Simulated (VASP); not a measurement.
# CuHg7Te8 (F-43m) in VASP: a series of runs, part 2 of 2

VASP 6.6.1. Earlier steps stand in the parts before.

## (3) Relaxation of the atoms, PBEsol+U, collinear spin

INCAR reads:

```
PREC = Accurate ; ENCUT = 520
EDIFF = 1E-7 ; ISMEAR = 0
SIGMA = 0.05 ; LREAL = Auto
LASPH = True ; NELM = 150
ALGO = Normal ; ISIF = 2
LWAVE = False ; LCHARG = False
ISPIN = 2 ; MAGMOM = 1 0 0 0 0 0 0 0 0 0 0 0 0 0 0 0
LORBIT = 11 ; LMAXMIX = 4
LDAU = True ; LDAUTYPE = 2
LDAUL = 2 -1 -1 ; LDAUU = 5 0 0
LDAUJ = 0 0 0 ; LDAUPRINT = 1
GGA = PS ; IBRION = 2
NSW = 50 ; EDIFFG = -0.03
LUSENCCL = False
```

KPOINTS reads:

```
Automatic mesh
0
Gamma
  3 3 3
```

POSCAR reads:

```
CuHg7Te8
1.0
    0.0000000000      6.4530000000      6.4530000000
    6.4530000000      0.0000000000      6.4530000000
    6.4530000000      6.4530000000      0.0000000000
Cu Hg Te
1 7 8
Direct
    0.0000000000      0.0000000000      0.0000000000
    0.0000000000      0.0000000000      0.5000000000
    0.0000000000      0.5000000000      0.0000000000
    0.0000000000      0.5000000000      0.5000000000
    0.5000000000      0.0000000000      0.0000000000
    0.5000000000      0.0000000000      0.5000000000
    0.5000000000      0.5000000000      0.0000000000
    0.5000000000      0.5000000000      0.5000000000
    0.1250000000      0.1250000000      0.1250000000
    0.1250000000      0.1250000000      0.6250000000
    0.1250000000      0.6250000000      0.1250000000
    0.1250000000      0.6250000000      0.6250000000
    0.6250000000      0.1250000000      0.1250000000
    0.6250000000      0.1250000000      0.6250000000
    0.6250000000      0.6250000000      0.1250000000
    0.6250000000      0.6250000000      0.6250000000
```

Potentials or basis: VASP PAW PBE potentials, release 64 (Cu, Hg, Te).

On the command line:

```
> cat potpaw_PBE.64/Cu/POTCAR potpaw_PBE.64/Hg/POTCAR potpaw_PBE.64/Te/POTCAR > POTCAR
> mpirun -np 1 vasp_std > vasp.out
```

OUTCAR:

```text
PREC = Accurate
   ENCUT = 520
   EDIFF = 1E-7
   ISMEAR = 0
   LREAL = Auto
   LASPH = True
   NELM = 150
   ISIF = 2
   ISPIN = 2
   LORBIT = 11
   GGA = PS
   IBRION = 2
   NSW = 50
   EDIFFG = -0.03

 ion  position               nearest neighbor table
   1  0.000  0.000  0.000-   9 2.79  10 2.79  11 2.79  13 2.79
   2  0.000  0.000  0.500-  10 2.79   9 2.79  12 2.79  14 2.79
   3  0.000  0.500  0.000-  11 2.79   9 2.79  12 2.79  15 2.79
   4  0.000  0.500  0.500-  12 2.79  11 2.79  10 2.79  16 2.79
   5  0.500  0.000  0.000-  13 2.79   9 2.79  14 2.79  15 2.79
   6  0.500  0.000  0.500-  14 2.79  13 2.79  10 2.79  16 2.79
[... 8 lines left out ...]
  15  0.625  0.625  0.125-   7 2.79   5 2.79   3 2.79   8 2.79
  16  0.625  0.625  0.625-   8 2.79   6 2.79   7 2.79   4 2.79

  LATTYP: Found a face centered cubic cell.
 ALAT       =    12.9060000000

  Lattice vectors:

 A1 = (   0.0000000000,   6.4530000000,   6.4530000000)
 A2 = (   6.4530000000,   0.0000000000,   6.4530000000)
 A3 = (   6.4530000000,   6.4530000000,   0.0000000000)

Analysis of symmetry for initial positions (statically):
=====================================================================
 Subroutine PRICEL returns:
 Original cell was already a primitive cell.

 Routine SETGRP: Setting up the symmetry group for a
 face centered cubic supercell.

 Subroutine GETGRP returns: Found 24 space group operations
 (whereof 24 operations were pure point group operations)
 out of a pool of 48 trial point group operations.

The static configuration has the point symmetry T_d .

Analysis of symmetry for dynamics (positions and initial velocities):
=====================================================================
 Subroutine PRICEL returns:
 Original cell was already a primitive cell.

 Routine SETGRP: Setting up the symmetry group for a
 face centered cubic supercell.
[... 523 lines left out ...]
  o =  0.9434  v =  0.0000  0.0000  0.0000  0.0000  0.0000  0.0000  0.0000 -0.0011  0.0000  1.0000      0.0000  0.0000  0.0000  0.0000  0.0000  0.0000  0.0000  0.0000  0.0000  0.0000
  o =  0.9434  v =  0.0000 -0.0000  1.0000 -0.0000 -0.0011  0.0000  0.0000  0.0000  0.0000  0.0000      0.0000  0.0000  0.0000  0.0000  0.0000  0.0000  0.0000  0.0000  0.0000  0.0000
  o =  0.9434  v =  0.0000  0.0000  0.0011  0.0000  1.0000  0.0000  0.0000  0.0000  0.0000  0.0000      0.0000  0.0000  0.0000  0.0000  0.0000  0.0000  0.0000  0.0000  0.0000  0.0000

 number of electron     142.9999980 magnetization      -0.0000000

 Free energy of the ion-electron system (eV)
  ---------------------------------------------------
  ext. energy  EPLUGINS =         0.00000000
  ---------------------------------------------------
  free energy    TOTEN  =       -36.66429770 eV

  energy without entropy =      -36.65014544  energy(sigma->0) =      -36.65722157

 E-fermi :   2.6480     XC(G=0):  -8.8934

 val. band max:        2.5178141434   @ k =  -0.3333   0.3333   0.0000
 cond. band min:       2.6684251038   @ k =   0.3333   0.0000   0.0000
 fundamental gap:      0.1506109604
 Fermi energy:         2.6479588295

 spin component 1

 k-point     1 :       0.0000    0.0000    0.0000
  band No.  band energies     occupation
      1      -9.0039      1.00000
      2      -8.4435      1.00000
      3      -8.4079      1.00000
      4      -8.4079      1.00000
      5      -8.4079      1.00000
      6      -8.2116      1.00000
[... 333 lines left out ...]
     82       6.7160      0.00000
     83       6.8516      0.00000
 Fermi energy:         2.6479588295

 spin component 2

 k-point     1 :       0.0000    0.0000    0.0000
  band No.  band energies     occupation
      1      -9.0039      1.00000
      2      -8.4435      1.00000
      3      -8.4079      1.00000
      4      -8.4079      1.00000
      5      -8.4079      1.00000
      6      -8.2116      1.00000
[... 333 lines left out ...]
     82       6.7160      0.00000
     83       6.8516      0.00000
 [bands above 83 left out]

------------------------ aborting loop because EDIFF is reached ----------------------------------------

  FORCE on cell =-STRESS in cart. coord.  units (eV):
  Direction    XX          YY          ZZ          XY          YZ          ZX
  --------------------------------------------------------------------------------------
  -------------------------------------------------------------------------------------
  Total       -2.8655875     -2.8655875     -2.8655875     -0.0000000     -0.0000000     -0.0000000
  in kB       -8.5429776     -8.5429776     -8.5429776     -0.0000000     -0.0000000     -0.0000000
  external PRESSURE =      -8.5429776 kB  Pullay stress =       0.0000000 kB
[... 31 lines left out ...]
  FREE ENERGIE OF THE ION-ELECTRON SYSTEM (eV)
  ---------------------------------------------------
  free  energy   TOTEN  =       -36.6642977003 eV

  energy  without entropy=      -36.6501454378  energy(sigma->0) =      -36.65722157

 reached required accuracy - stopping structural energy minimisation

 total charge

# of ion       s       p       d       tot
------------------------------------------
    1        0.369   0.296   9.391  10.056
    2        0.752   0.397   9.344  10.493
    3        0.752   0.397   9.344  10.493
    4        0.752   0.397   9.344  10.493
    5        0.752   0.397   9.344  10.493
    6        0.752   0.397   9.344  10.493
[... 8 lines left out ...]
   15        1.376   1.945   0.030   3.351
   16        1.376   1.945   0.030   3.351
--------------------------------------------------
tot         16.618  18.653  75.054 110.324

 magnetization (x)

# of ion       s       p       d       tot
------------------------------------------
    1        0.000   0.000   0.000   0.000
    2        0.000   0.000   0.000   0.000
    3        0.000   0.000   0.000   0.000
    4        0.000   0.000   0.000   0.000
    5        0.000   0.000   0.000   0.000
    6        0.000   0.000   0.000   0.000
[... 8 lines left out ...]
   15       -0.000  -0.000   0.000  -0.000
   16       -0.000  -0.000   0.000  -0.000
--------------------------------------------------
tot         -0.000   0.000   0.000   0.000
```

CONTCAR:

```text
CuHg7Te8
    1.000000000000000
     0.0000000000000000    6.4530000000000003    6.4530000000000003
     6.4530000000000003    0.0000000000000000    6.4530000000000003
     6.4530000000000003    6.4530000000000003    0.0000000000000000
  Cu              Hg              Te
     1     7     8
Direct
     1.0000000000000000    0.0000000000000000    0.0000000000000000
     0.0071067215430426    0.0071067215430426    0.4928932784569574
     0.0071067215430426    0.4928932784569574    0.0071067215430426
     0.0071067215430426    0.4928932784569574    0.4928932784569574
     0.4928932784569574    0.0071067215430426    0.0071067215430426
     0.4928932784569574    0.0071067215430426    0.4928932784569574
[... 8 lines left out ...]
     0.6256726680732838    0.6256726680732838    0.1229819957801486
     0.6256726680732838    0.6256726680732838    0.6256726680732838

  0.00000000E+00  0.00000000E+00  0.00000000E+00
  0.00000000E+00  0.00000000E+00  0.00000000E+00
  0.00000000E+00  0.00000000E+00  0.00000000E+00
  0.00000000E+00  0.00000000E+00  0.00000000E+00
  0.00000000E+00  0.00000000E+00  0.00000000E+00
  0.00000000E+00  0.00000000E+00  0.00000000E+00
[... 8 lines left out ...]
  0.00000000E+00  0.00000000E+00  0.00000000E+00
  0.00000000E+00  0.00000000E+00  0.00000000E+00
```

It took 5.5 min on 1 × NVIDIA H100 80GB with 1 thread of Intel Xeon 8481C, shared host; peak memory 1.6 GiB.

What came out:

- Free energy: -36.6643 eV
- Energy gained by relaxing: 31.1 meV/atom
- Ionic steps: 7
- Pressure after relaxing: -0.9 GPa
- Net moment: 0.00 μB per cell
- Valence electrons inside the program's atomic spheres: Cu 10.06; Hg 10.49, 10.51 (each value once); Te 3.35

The path:
```tsv
step	energy change (eV)	largest force (eV/Å)	pressure (GPa)
1	0.0000	1.0142	-0.16
2	-0.1895	0.7968	-0.36
3	-0.4603	0.2337	-0.77
4	-0.4818	0.1447	-0.80
5	-0.4957	0.0795	-0.85
6	-0.4957	0.0772	-0.84
7	-0.4973	0.0206	-0.85
```

Final structure:
```
Cu Hg Te
1.0
     0.00000    6.45300    6.45300
     6.45300    0.00000    6.45300
     6.45300    6.45300    0.00000
Cu Hg Te
1 7 8
Direct
  0.00000 0.00000 0.00000
  0.00711 0.00711 0.49289
  0.00711 0.49289 0.00711
  0.00711 0.49289 0.49289
  0.49289 0.00711 0.00711
  0.49289 0.00711 0.49289
  0.49289 0.49289 0.00711
  0.50000 0.50000 0.50000
  0.11622 0.11622 0.11622
  0.11622 0.11622 0.65135
  0.11622 0.65135 0.11622
  0.12298 0.62567 0.62567
  0.65135 0.11622 0.11622
  0.62567 0.12298 0.62567
  0.62567 0.62567 0.12298
  0.62567 0.62567 0.62567
```

Eigenvalues of the final occupation matrices:
```csv
site,spin,trace,eigenvalues
site 1 d,1,4.71,0.94 0.94 0.94 0.94 0.94
site 1 d,2,4.71,0.94 0.94 0.94 0.94 0.94
```

Caveat: the PAW data sets were made with another functional, which shifts forces and pressure a little; spin-orbit coupling is left out, which moves the levels of the heavy elements; the U is typed as a test and isn't derived for this compound.
